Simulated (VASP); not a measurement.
# PtSe2 (1T sheet) in VASP: a series of runs

The runs below take PtSe2 (1T sheet) through single point, with PBE.

Program: VASP 6.6.1. These are calculated values, not measurements. Logs are shortened: lines on timing, memory, paths and dates and some standing lists are left out, and cuts for length are marked.

## Step 1: The cell of the first run

The cell holds a slab with vacuum, 3 atoms: a = 3.748 Å, b = 3.748 Å, c = 29.331 Å, α = 90.00°, β = 90.00°, γ = 120.00°.

## Step 2: Single point, PBE

INCAR reads:

```
SYSTEM = PtSe2
ALGO = Normal ; DIPOL = 0.5 0.5 0.307
EDIFF = 1E-6 ; ENCUT = 520
GGA = PE ; IDIPOL = 3
ISIF = 2 ; ISMEAR = 0
LASPH = .True. ; LCHARG = .False.
LDIPOL = .True. ; LREAL = .False.
LWAVE = .False. ; NBANDS = 18
NELM = 80 ; PREC = Accurate
SIGMA = 0.02
```

KPOINTS reads:

```
k-points
0
Gamma
  12 12 1
  0 0 0
```

POSCAR reads:

```
PtSe2
1.0
    3.7484152507      0.0000000000      0.0000000000
   -1.8742076253      3.2462228310      0.0000000000
    0.0000000000      0.0000000000     29.3308398400
Pt Se
1 2
Direct
    0.3333333333      0.6666666667      0.3068442653
    0.6666666667      0.3333333333      0.3514404877
    0.0000000000      0.0000000000      0.2622480428
```

Potentials or basis: VASP PAW PBE potentials, release 64 (Pt, Se).

Command:

```
$ cat potpaw_PBE.64/Pt/POTCAR potpaw_PBE.64/Se/POTCAR > POTCAR
$ mpirun -np 1 vasp_std > vasp.out
```

OUTCAR:

```text
SYSTEM = PtSe2
   EDIFF = 1E-6
   ENCUT = 520
   GGA = PE
   ISIF = 2
   ISMEAR = 0
   LASPH = .True.
   LREAL = .False.
   NELM = 80
   PREC = Accurate

 ion  position               nearest neighbor table
   1  0.333  0.667  0.307-   2 2.53   2 2.53   2 2.53   3 2.53   3 2.53   3 2.53
   2  0.667  0.333  0.351-   1 2.53   1 2.53   1 2.53
   3  0.000  0.000  0.262-   1 2.53   1 2.53   1 2.53

  LATTYP: Found a hexagonal cell.
 ALAT       =     3.7484152507
 C/A-ratio  =     7.8248640768

  Lattice vectors:

 A1 = (   3.7484152507,   0.0000000000,   0.0000000000)
 A2 = (  -1.8742076253,   3.2462228310,   0.0000000000)
 A3 = (   0.0000000000,   0.0000000000,  29.3308398400)

Analysis of symmetry for initial positions (statically):
=====================================================================
 Subroutine PRICEL returns:
 Original cell was already a primitive cell.

 Routine SETGRP: Setting up the symmetry group for a
 hexagonal supercell.

 Subroutine GETGRP returns: Found 12 space group operations
 (whereof  6 operations were pure point group operations)
 out of a pool of 24 trial point group operations.

The static configuration has the point symmetry C_3v.
 The point group associated with its full space group is D_3d.

Analysis of symmetry for dynamics (positions and initial velocities):
=====================================================================
 Subroutine PRICEL returns:
 Original cell was already a primitive cell.

 Routine SETGRP: Setting up the symmetry group for a
 hexagonal supercell.

 Subroutine GETGRP returns: Found 12 space group operations
 (whereof  6 operations were pure point group operations)
 out of a pool of 24 trial point group operations.

The dynamic configuration has the point symmetry C_3v.
 The point group associated with its full space group is D_3d.

 Subroutine INISYM returns: Found 12 space group operations
 (whereof  6 operations are pure point group operations),
 and found     1 'primitive' translations

----------------------------------------------------------------------------------------

                                     Primitive cell

  volume of cell :     356.9033

  direct lattice vectors                    reciprocal lattice vectors
     3.748415251  0.000000000  0.000000000     0.266779408  0.154025163  0.000000000
    -1.874207625  3.246222831  0.000000000     0.000000000  0.308050326  0.000000000
     0.000000000  0.000000000 29.330839840     0.000000000  0.000000000  0.034093807

  length of vectors
     3.748415251  3.748415251 29.330839840     0.308050326  0.308050326  0.034093807

  position of ions in fractional coordinates (direct lattice)
     0.333333333  0.666666667  0.306844265
     0.666666667  0.333333333  0.351440488
     0.000000000  0.000000000  0.262248043

  ion indices of the primitive-cell ions
   primitive index   ion index
                 1           1
                 2           2
                 3           3

----------------------------------------------------------------------------------------

 KPOINTS: k-points

Automatic generation of k-mesh.
 Grid dimensions read from file:
 generate k-points for:   12   12    1

 Generating k-lattice:

  Cartesian coordinates                     Fractional coordinates (reciprocal lattice)
     0.022231617  0.012835430  0.000000000     0.083333333 -0.000000000  0.000000000
     0.000000000  0.025670860  0.000000000     0.000000000  0.083333333  0.000000000
     0.000000000  0.000000000  0.034093807     0.000000000  0.000000000  1.000000000

  Length of vectors
     0.025670860  0.025670860  0.034093807

  Shift w.r.t. Gamma in fractional coordinates (k-lattice)
     0.000000000  0.000000000  0.000000000

 Subroutine IBZKPT returns following result:
 ===========================================

 Found     19 irreducible k-points:

 Following reciprocal coordinates:
            Coordinates               Weight
  0.000000  0.000000  0.000000      1.000000
  0.083333  0.000000  0.000000      6.000000
  0.166667  0.000000  0.000000      6.000000
  0.250000  0.000000  0.000000      6.000000
  0.333333  0.000000  0.000000      6.000000
  0.416667  0.000000  0.000000      6.000000
[... 11 lines left out ...]
  0.333333  0.250000  0.000000     12.000000
  0.333333  0.333333  0.000000      2.000000
   k-points           NKPTS =     19   k-points in BZ     NKDIM =     19   number of bands    NBANDS=     18
   number of dos      NEDOS =    301   number of ions     NIONS =      3
   total plane-waves  NPLWV = 175616
   dimension x,y,z NGX =    28 NGY =   28 NGZ =  224
   dimension x,y,z NGXF=    56 NGYF=   56 NGZF=  448
   ions per type =               1   2
   NGX,Y,Z   is equivalent  to a cutoff of  12.42, 12.42, 12.70 a.u.
   NGXF,Y,Z  is equivalent  to a cutoff of  24.84, 24.84, 25.39 a.u.
 SYSTEM =  PtSe2
   PREC   = accura    normal or accurate (medium, high low for compatibility)
   ISTART =      0    job   : 0-new  1-cont  2-samecut
   ICHARG =      2    charge: 1-file 2-atom 10-const
   ISPIN  =      1    spin polarized calculation?
   LNONCOLLINEAR =      F non collinear calculations
   LSORBIT =      F    spin-orbit coupling
   LASPH  =      T    aspherical Exc in radial PAW
   ENCUT  =  520.0 eV  38.22 Ry    6.18 a.u.   6.97  6.97 54.54*2*pi/ulx,y,z
   NELM   =     80;   NELMIN=  2; NELMDL= -5     # of ELM steps
   EDIFF  = 0.1E-05   stopping-criterion for ELM
   LREAL  =      F    real-space projection
   EDIFFG = 0.1E-04   stopping-criterion for IOM
   NSW    =      0    number of steps for IOM
   IBRION =     -1    ionic relax: 0-MD 1-quasi-New 2-CG
   NFREE  =      0    steps in history (QN), initial steepest desc. (CG)
   ISIF   =      2    stress and relaxation
   ISYM   =      2    0-nonsym 1-usesym 2-fastsym
   POTIM  = 0.5000    time-step for ionic-motion
   TEBEG  =    0.0;   TEEND  =   0.0 temperature during run
   PSTRESS=    0.0 pullay stress
   NELECT =      22.0000    total number of electrons
   NUPDOWN=      -1.0000    fix difference up-down
   EMIN   =  10.00;   EMAX   =-10.00  energy-range for DOS
   EFERMI =   0.00;   METHOD = LEGACY
   ISMEAR =     0;   SIGMA  =   0.02  broadening in eV -4-tet -1-fermi 0-gaus
   EFERMI_NEDOS =   21; number of points for ismear=-14 and -15
   IALGO  =     38    algorithm
   IMIX   =      4    mixing-type and parameters
     AMIX     =   0.40;   BMIX     =  1.00
     AMIX_MAG =   1.60;   BMIX_MAG =  1.00
  volume/ion in A,a.u.               =     118.97       802.83
  Fermi-wavevector in a.u.,A,eV,Ry     =   0.646694  1.222075  5.690136  0.418213
  Thomas-Fermi vector in A             =   1.714760
   LORBIT       =      0    0 simple, 1 ext, 2 COOP (PROOUT), +10 PAW based schemes
   GGA     = PE    functional components
   LHFCALC =     F    Hartree Fock is set to
   AEXX    =    0.0000 exact exchange contribution
   IVDW    =     0    specifies the selected vdW correction
   LEPSILON=     F    determine dielectric tensor
   LRPA    =     F    only Hartree local field effects (RPA)
 non-spin polarized calculation
 Gauss-broadening in eV      SIGMA  =   0.02
  energy-cutoff  :      520.00
  volume of cell :      356.90
 maximum number of plane-waves:      9673
 NGX is ok and might be reduce to    28
   NGX = 13   NGY = 13   NGZ =109

 dipolmoment           0.000000      0.000000     -0.000000 electrons x Angstroem

 number of electron      22.0000000 magnetization

 dipolmoment           0.000000      0.000000      0.000003 electrons x Angstroem

 Free energy of the ion-electron system (eV)
  ---------------------------------------------------
  ext. energy  EPLUGINS =         0.00000000
  ---------------------------------------------------
  free energy    TOTEN  =       -14.29662118 eV

  energy without entropy =      -14.29662118  energy(sigma->0) =      -14.29662118

 E-fermi :  -3.7242     XC(G=0):  -2.3046

 val. band max:       -3.8390194493   @ k =   0.0833   0.0000   0.0000
 cond. band min:      -2.4451769258   @ k =   0.2500   0.0000   0.0000
 fundamental gap:      1.3938425235
 Fermi energy:        -3.7241881211

 k-point     1 :       0.0000    0.0000    0.0000
  band No.  band energies     occupation
      1     -17.7407      2.00000
      2     -15.9733      2.00000
      3      -8.8402      2.00000
      4      -8.8402      2.00000
      5      -8.7974      2.00000
      6      -6.6080      2.00000
[... 10 lines left out ...]
     17       1.8696      0.00000
     18       2.2929      0.00000

 k-point     2 :       0.0833    0.0000    0.0000
  band No.  band energies     occupation
      1     -17.6685      2.00000
      2     -15.9791      2.00000
      3      -8.8503      2.00000
      4      -8.7955      2.00000
      5      -8.7257      2.00000
      6      -6.7103      2.00000
[... 10 lines left out ...]
     17       2.1642      0.00000
     18       2.4212      0.00000

 k-point     3 :       0.1667    0.0000    0.0000
  band No.  band energies     occupation
      1     -17.4612      2.00000
      2     -15.9965      2.00000
      3      -8.8568      2.00000
      4      -8.6760      2.00000
      5      -8.5263      2.00000
      6      -7.0845      2.00000
[... 10 lines left out ...]
     17       2.4258      0.00000
     18       2.6370      0.00000

 k-point     4 :       0.2500    0.0000    0.0000
  band No.  band energies     occupation
      1     -17.1487      2.00000
      2     -16.0244      2.00000
      3      -8.8467      2.00000
      4      -8.5293      2.00000
      5      -8.3174      2.00000
      6      -7.6192      2.00000
[... 270 lines left out ...]
      4      -8.5450      2.00000
      5      -8.1613      2.00000
      6      -7.4395      2.00000
[... 10 lines left out ...]
     17       4.6063      0.00000
     18       4.6565      0.00000

 k-point    18 :       0.3333    0.2500    0.0000
  band No.  band energies     occupation
      1     -16.1998      2.00000
      2     -16.1238      2.00000
      3      -9.2257      2.00000
      4      -8.5755      2.00000
      5      -8.2271      2.00000
      6      -7.2912      2.00000
[... 10 lines left out ...]
     17       4.7851      0.00000
     18       5.2027      0.00000

 k-point    19 :       0.3333    0.3333    0.0000
  band No.  band energies     occupation
      1     -16.1329      2.00000
      2     -16.1329      2.00000
      3      -9.0090      2.00000
      4      -8.5938      2.00000
      5      -8.5938      2.00000
      6      -7.1980      2.00000
[... 10 lines left out ...]
     17       4.9464      0.00000
     18       5.0685      0.00000

------------------------ aborting loop because EDIFF is reached ----------------------------------------

 vacuum level on the upper side and lower side of the slab       (xc-potential included)        -0.007        -0.007

  FORCE on cell =-STRESS in cart. coord.  units (eV):
  Direction    XX          YY          ZZ          XY          YZ          ZX
  --------------------------------------------------------------------------------------
  -------------------------------------------------------------------------------------
  Total       -0.0336517     -0.0336517     -0.0244404     -0.0000000      0.0000000      0.0000000
  in kB       -0.1510662     -0.1510662     -0.1097156     -0.0000000      0.0000000      0.0000000
  external PRESSURE =      -0.1372827 kB  Pullay stress =       0.0000000 kB

 VOLUME and BASIS-vectors are now :
 -----------------------------------------------------------------------------
  energy-cutoff  :      520.00
  volume of cell :      356.90
      direct lattice vectors                 reciprocal lattice vectors
     3.748415251  0.000000000  0.000000000     0.266779408  0.154025163  0.000000000
    -1.874207625  3.246222831  0.000000000     0.000000000  0.308050326  0.000000000
     0.000000000  0.000000000 29.330839840     0.000000000  0.000000000  0.034093807

 POSITION                                       TOTAL-FORCE (eV/Angst)
 -----------------------------------------------------------------------------------
     -0.00000      2.16415      9.00000        -0.000000      0.000000      0.000000
      1.87421      1.08207     10.30804         0.000000      0.000000     -0.003663
      0.00000      0.00000      7.69196        -0.000000     -0.000000      0.003663
 -----------------------------------------------------------------------------------
    total drift:                                0.000000      0.000000      0.000023

  FREE ENERGIE OF THE ION-ELECTRON SYSTEM (eV)
  ---------------------------------------------------
  free  energy   TOTEN  =       -14.2966211828 eV

  energy  without entropy=      -14.2966211828  energy(sigma->0) =      -14.29662118

 vacuum level on the upper side and lower side of the slab         1.886         1.886
```

Wall time 2.6 min (1 thread of AMD EPYC 7R43 (Zen 3), shared host); peak memory 0.46 GiB.

Results:

| Quantity | Value |
| --- | --- |
| Free energy | -14.2966 eV |
| Largest force | 0.004 eV/Å |
| Band gap on the k mesh | 1.39 eV, indirect (least direct gap 1.58 eV) |

Forces on the atoms (eV/Å):
```
Pt   0.000  0.000  0.000
Se   0.000  0.000 -0.004
Se   0.000  0.000  0.004
```

Caveat: spin-orbit coupling is left out, which moves the levels of the heavy elements.

## Step 3: Single point, PBE

INCAR reads:

```
SYSTEM = PtSe2
  PREC = Accurate
  ENCUT = 520
  EDIFF = 1E-6
  ISMEAR = 0
  SIGMA = 0.02
  LREAL = .FALSE.
  LASPH = .TRUE.
  NELM = 100
  ALGO = Normal
  ISIF = 2
  LWAVE = .FALSE.
  LCHARG = .FALSE.
  LDIPOL = .TRUE.
  IDIPOL = 3
  DIPOL = 0.5 0.5 0.307
  GGA = PE
  NBANDS = 18
```

KPOINTS reads:

```
regular mesh
0
G
  12 12 1
  0 0 0
```

POSCAR reads:

```
PtSe2
1.0
    3.7503612543      0.0000000000      0.0000000000
   -1.8751806271      3.2479081196      0.0000000000
    0.0000000000      0.0000000000     29.3308398400
Pt Se
1 2
Direct
    0.3333333333      0.6666666667      0.3068442653
    0.6666666667      0.3333333333      0.3513626055
    0.0000000000      0.0000000000      0.2623259250
```

Potentials or basis: VASP PAW PBE potentials, release 64 (Pt, Se).

Command:

```
$ cat potpaw_PBE.64/Pt/POTCAR potpaw_PBE.64/Se/POTCAR > POTCAR
$ mpirun -np 1 vasp_std > vasp.out
```

OUTCAR:

```text
SYSTEM = PtSe2
   PREC = Accurate
   ENCUT = 520
   EDIFF = 1E-6
   ISMEAR = 0
   LREAL = .FALSE.
   LASPH = .TRUE.
   NELM = 100
   ISIF = 2
   GGA = PE

 ion  position               nearest neighbor table
   1  0.333  0.667  0.307-   2 2.53   2 2.53   2 2.53   3 2.53   3 2.53   3 2.53
   2  0.667  0.333  0.351-   1 2.53   1 2.53   1 2.53
   3  0.000  0.000  0.262-   1 2.53   1 2.53   1 2.53

  LATTYP: Found a hexagonal cell.
 ALAT       =     3.7503612543
 C/A-ratio  =     7.8208038776

  Lattice vectors:

 A1 = (   3.7503612543,   0.0000000000,   0.0000000000)
 A2 = (  -1.8751806271,   3.2479081196,   0.0000000000)
 A3 = (   0.0000000000,   0.0000000000,  29.3308398400)

Analysis of symmetry for initial positions (statically):
=====================================================================
 Subroutine PRICEL returns:
 Original cell was already a primitive cell.

 Routine SETGRP: Setting up the symmetry group for a
 hexagonal supercell.

 Subroutine GETGRP returns: Found 12 space group operations
 (whereof  6 operations were pure point group operations)
 out of a pool of 24 trial point group operations.
[... 170 lines left out ...]
 fundamental gap:      1.3979689754
 Fermi energy:        -3.7314047947

 k-point     1 :       0.0000    0.0000    0.0000
  band No.  band energies     occupation
      1     -17.7465      2.00000
      2     -15.9721      2.00000
      3      -8.8502      2.00000
      4      -8.8502      2.00000
      5      -8.7965      2.00000
      6      -6.6125      2.00000
[... 376 lines left out ...]
      5      -8.5981      2.00000
      6      -7.2008      2.00000
[... 10 lines left out ...]
     17       4.9411      0.00000
     18       5.0556      0.00000

------------------------ aborting loop because EDIFF is reached ----------------------------------------

 vacuum level on the upper side and lower side of the slab       (xc-potential included)        -0.006        -0.006

  FORCE on cell =-STRESS in cart. coord.  units (eV):
  Direction    XX          YY          ZZ          XY          YZ          ZX
  --------------------------------------------------------------------------------------
  -------------------------------------------------------------------------------------
  Total       -0.0415107     -0.0415107      0.0109853     -0.0000000      0.0000000     -0.0000000
  in kB       -0.1861527     -0.1861527      0.0492631     -0.0000000      0.0000000     -0.0000000
  external PRESSURE =      -0.1076808 kB  Pullay stress =       0.0000000 kB

 VOLUME and BASIS-vectors are now :
 -----------------------------------------------------------------------------
  energy-cutoff  :      520.00
  volume of cell :      357.27
      direct lattice vectors                 reciprocal lattice vectors
     3.750361254  0.000000000  0.000000000     0.266640980  0.153945242  0.000000000
    -1.875180627  3.247908120  0.000000000     0.000000000  0.307890483  0.000000000
     0.000000000  0.000000000 29.330839840     0.000000000  0.000000000  0.034093807

 POSITION                                       TOTAL-FORCE (eV/Angst)
 -----------------------------------------------------------------------------------
     -0.00000      2.16527      9.00000         0.000000      0.000000     -0.000000
      1.87518      1.08264     10.30576         0.000000     -0.000000      0.009941
      0.00000      0.00000      7.69424        -0.000000      0.000000     -0.009941
 -----------------------------------------------------------------------------------
    total drift:                                0.000000      0.000000      0.000025

  FREE ENERGIE OF THE ION-ELECTRON SYSTEM (eV)
  ---------------------------------------------------
  free  energy   TOTEN  =       -14.2965821684 eV

  energy  without entropy=      -14.2965821684  energy(sigma->0) =      -14.29658217

 vacuum level on the upper side and lower side of the slab         1.884         1.884
```

stdout:

```text
POSCAR found type information on POSCAR PtSe
 POSCAR found :  2 types and       3 ions
 scaLAPACK will be used
 LDA part: xc-table for (Slater+PW92), standard interpolation
 POSCAR, INCAR and KPOINTS ok, starting setup
 FFT: planning ... GRIDC
 FFT: planning ... GRID_SOFT
 FFT: planning ... GRID
 WAVECAR not read
 entering main loop
```

Wall time 2.8 min (1 thread of AMD EPYC 7R43 (Zen 3), shared host); peak memory 0.46 GiB.

What came out:

| Quantity | Value |
| --- | --- |
| Free energy | -14.2966 eV |
| Largest force | 0.010 eV/Å |
| Band gap on the k mesh | 1.40 eV, indirect (least direct gap 1.57 eV) |

Forces in eV/Å, atoms in the order of the input:
```
Pt   0.000  0.000  0.000
Se   0.000  0.000  0.010
Se   0.000  0.000 -0.010
```

Levels at points of the mesh, in eV from the valence-band top:
```tsv
k point	band 8	band 9	band 10	band 11	band 12	band 13	band 14	band 15
(0.00, 0.00, 0.00)	-1.18	-0.54	0.00	0.00	2.95	2.95	4.53	5.27
(0.50, 0.00, 0.00)	-2.23	-1.91	-1.79	-1.32	2.38	2.72	4.72	6.23
```

Caveat: spin-orbit coupling is left out, which moves the levels of the heavy elements.

[end of part 1 of 2]
